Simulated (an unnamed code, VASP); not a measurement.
## One calculation of AlP, two programs

File INCAR:

```
SYSTEM = AlP
PREC = Accurate ; ENCUT = 500
EDIFF = 1E-6 ; ISMEAR = 0
SIGMA = 0.01 ; LREAL = .FALSE.
LASPH = .TRUE. ; NELM = 120
ALGO = Normal ; ISIF = 2
LWAVE = .FALSE. ; LCHARG = .FALSE.
GGA = PS ; NBANDS = 11
GGA_COMPAT = .FALSE.
```

File KPOINTS:

```
regular mesh
0
G
  4 4 4
  0 0 0
```

File POSCAR:

```
AlP
1.0
    0.0000000000      2.7255000000      2.7255000000
    2.7255000000      0.0000000000      2.7255000000
    2.7255000000      2.7255000000      0.0000000000
Al P
1 1
Direct
   -0.0159878823      0.0028588923      0.0003303555
    0.2371179770      0.2502543188      0.2515228277
```

Input for the unnamed code:

```yaml
crystal:
  lattice:
    - [0.0, 2.7255, 2.7255]
    - [2.7255, 0.0, 2.7255]
    - [2.7255, 2.7255, 0.0]
  atoms:
    - { symbol: Al, position: [-0.015987882316334228, 0.002858892265306247, 0.0003303554633970286] }
    - { symbol: P, position: [0.2371179770447335, 0.2502543188358576, 0.25152282765788925] }
kpoints:
  mp_grid:
    grid: [4, 4, 4]
hamiltonian:
  xc: pbesol
scf:
  convergence:
    dr2_threshold: 1.0e-08
  occupations:
    method: fixed
output:
  forces: true
```

Alike in both runs: task single point; functional PBEsol; k mesh 4 × 4 × 4; no spin polarisation.

```csv
,VASP,unnamed code
version,VASP 6.6.1,unnamed code
potentials or method,"VASP PAW PBE potentials, release 64 (Al, P)","plane waves, PAW"
plane-wave cutoff (eV),500,420
occupations,"gaussian, width 0.01 eV",fixed
valence electrons in the cell,8,8
```

|  | VASP | unnamed code | unnamed code less VASP |
| --- | --- | --- | --- |
| rms of the force components (eV/Å) | 0.074 | 0.074 | 0.0000 |

VASP's potentials were made for PBE, not for PBEsol. Atom by atom the forces differ by 0.000 eV/Å (rms over components).

The k mesh is coarse, so the values compare programs but aren't converged.
